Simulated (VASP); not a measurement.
Wanted: the native input for a VASP 6.6.1 run.

```yaml
Task: single point
Functional: PBEsol
Potentials_or_basis: VASP PAW PBE potentials, release 64 (Al, Ru_pv)
Cutoff: 520 eV
k_mesh: 18 × 18 × 18
Occupations: gaussian, width 0.1 eV
Spin: no spin polarisation
Dipole_correction: no
Further_INCAR_settings: ALGO = Fast; EDIFF = 1e-07; NBANDS = 17
```

The structure of Al2Ru lies in POSCAR:

```
Al2Ru
1.0
   -1.5752458726      1.5752458726      4.2580406831
    1.5752458726     -1.5752458726      4.2580406831
    1.5752458726      1.5752458726     -4.2580406831
Al Ru
2 1
Direct
    0.6583889244      0.6583889244      0.0000000000
    0.3416110756      0.3416110756      0.0000000000
    0.0000000000      0.0000000000      0.0000000000
```

One way to write it, as run:

INCAR

```
SYSTEM = Al2Ru
PREC = Accurate
ENCUT = 520
EDIFF = 1E-7
ISMEAR = 0
SIGMA = 0.1
LREAL = .FALSE.
LASPH = .TRUE.
NELM = 60
ALGO = Fast
ISIF = 2
LWAVE = .FALSE.
LCHARG = .TRUE.
GGA = PS
LELF = .TRUE.
LVHAR = .TRUE.
NBANDS = 17
```

KPOINTS

```
regular mesh
0
G
  18 18 18
  0 0 0
```

Potentials or basis: VASP PAW PBE potentials, release 64 (Al, Ru_pv).

Run with:

```bash
$ cat potpaw_PBE.64/Al/POTCAR potpaw_PBE.64/Ru_pv/POTCAR > POTCAR
$ mpirun -np 1 vasp_std > vasp.out
```

Results of the run:

- Pressure: -4.9 GPa
- Band gap on the k mesh: zero (bands 10 and 11 overlap by 0.19 eV)

Caveat: the cell stands under tension; the PAW data sets were made with another functional, which shifts forces and pressure a little.

Wall time 5.8 min on 1 thread of AMD EPYC 9R45 96-Core Processor (Zen 5), on a shared host, peak memory 0.44 GiB.
